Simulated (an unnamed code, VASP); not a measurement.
# One calculation of Ru, two programs

File INCAR:

```
PREC     = Accurate       # precision mode
ENCUT    = 520            # plane-wave cutoff, eV
EDIFF    = 1E-6           # SCF threshold, eV
ISMEAR   = 0              # smearing method
SIGMA    = 0.15           # smearing width, eV
LREAL    = F              # projectors in reciprocal space
LASPH    = T              # aspherical terms in the spheres
NELM     = 80             # most SCF steps
ALGO     = Fast           # electronic algorithm
ISIF     = 2              # what is computed and relaxed
LWAVE    = F              # write WAVECAR
LCHARG   = F              # write CHGCAR
GGA      = PE             # functional
NBANDS   = 21             # bands
```

KPOINTS

```
regular mesh
0
Gamma
  24 24 14
```

POSCAR

```
Ru
1.0
    2.7200250909      0.0000000000      0.0000000000
   -1.3600125454      2.3556108276      0.0000000000
    0.0000000000      0.0000000000      4.2967694965
Ru
2
Direct
    0.3333333333      0.6666666667      0.2616366494
    0.6666666667      0.3333333333      0.7383633506
```

Input for the unnamed code:

```yaml
crystal:
  lattice:
    - [2.7200250909, 0.0, 0.0]
    - [-1.3600125454, 2.3556108276, 0.0]
    - [0.0, 0.0, 4.2967694965]
  atoms:
    - { symbol: Ru, position: [0.3333333333, 0.6666666667, 0.2616366494] }
    - { symbol: Ru, position: [0.6666666667, 0.3333333333, 0.7383633506] }
basis:
  ecutwfc: 420
kpoints:
  mp_grid: { grid: [24, 24, 14] }
hamiltonian:
  xc: pbe
scf:
  occupations: { method: gaussian, width: 0.15 }
output:
  forces: true
  stress: true
  eigenvalues: true
  write_density: true
  write_potential: true
  elf: true
  volumetric_format: npy
```

Change from the starting cell: mode 6 (250.8 1/cm) frozen in, largest displacement +0.050 Å.

Alike in both runs: task single point; functional PBE; k mesh 24 × 24 × 14; occupations gaussian, width 0.15 eV; no spin polarisation.

|  | VASP | unnamed code |
| --- | --- | --- |
| version | VASP 6.6.1 | unnamed code |
| potentials or method | VASP PAW PBE potentials, release 64 (Ru_pv) | scalar-relativistic, plane waves, PAW |
| plane-wave cutoff (eV) | 520 | 420 |
| valence electrons in the cell | 28 | 32 |

|  | VASP | unnamed code | unnamed code less VASP |
| --- | --- | --- | --- |
| gap on the k mesh at the Fermi level (eV) | none | none | - |
| pressure (GPa) | 1.8 | 1.8 | +0.05 |
| traceless stress, the component that is largest in VASP (GPa) | 1.23 | 1.19 | -0.041 |
| rms of the force components (eV/Å) | 0.698 | 0.690 | -0.0072 |

Atom by atom the forces differ by 0.007 eV/Å (rms over components). A gap of «none» marks a metal or a gap that the smearing closes. With one functional, cell and mesh, what is left measures potentials, basis and numerics. VASP's potentials hold 28 valence electrons a cell and the unnamed code's 32, so a difference there can come from the potentials and not from the codes.

Run times:

|  | unnamed code | VASP |
| --- | --- | --- |
| wall time | 11 s | not given |
| run on | 2 threads | 1 core |
| processor | virtual AMD Turin (Zen 5) | Intel Xeon Platinum 8488C (Sapphire Rapids) |
| launch command | `dft run input.yaml --threads 2 --pin off --max-ram 5120MiB --backend cpu --events-out ev --progress --plain --runs-dir out` | `mpirun -np 1 vasp_std > vasp.out` |

Each run was timed once on a host shared with other jobs, which can slow it. A time includes anything else that the run computed. The unnamed code was a development build. These times show the scale of the cost.
